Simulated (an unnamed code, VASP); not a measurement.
**Two plane-wave programs on PtS2**

```
CELL_PARAMETERS angstrom
3.54783 0.00000 0.00000
-1.77392 3.07252 0.00000
0.00000 0.00000 5.59569
ATOMIC_POSITIONS crystal
Pt 0.00000 0.00000 0.00000
S 0.34147 0.68294 0.22042
S 0.66667 0.33333 0.77958
```

Alike in both runs: task single point; functional r2SCAN; k mesh 8 × 8 × 4; occupations gaussian, width 0.05 eV; no spin polarisation.

```csv
,VASP,unnamed code
version,VASP 6.6.1,unnamed code
potentials or method,"VASP PAW PBE potentials, release 64 (Pt, S)","scalar-relativistic, plane waves, PAW"
plane-wave cutoff (eV),550,500
valence electrons in the cell,22,30
```

```csv
,VASP,unnamed code,unnamed code less VASP
gap on the k mesh at the Fermi level (eV),1.27,1.28,+0.005
least direct gap on the mesh (eV),1.32,1.33,+0.006
pressure (GPa),0.1,0.1,+0.06
"traceless stress, the component that is largest in VASP (GPa)",-1.59,-1.60,-0.006
rms of the force components (eV/Å),0.208,0.208,+0.0001
```

VASP's potentials were made for PBE, not for r2SCAN. Atom by atom the forces differ by 0.003 eV/Å (rms over components). VASP's potentials hold 22 valence electrons a cell and the unnamed code's 30, so a difference there can come from the potentials and not from the codes.

Neither program's run includes spin-orbit coupling.

Time and hardware:

|  | VASP | unnamed code |
| --- | --- | --- |
| wall time | not given | 5.8 s |
| run on | 1 core | 4 threads |
| processor | Intel Xeon 6975P-C (Granite Rapids) | Arm Neoverse V2 |
| launch command | `mpirun -np 1 vasp_std > vasp.out` | `dft run input.yaml --threads 4 --pin off --max-ram 7168MiB --backend cpu --events-out ev --progress --plain --runs-dir out` |

Each run was timed once on a host shared with other jobs, which can slow it. A run may also have computed things that aren't shown. The unnamed code was a development build. These times show the scale of the cost.
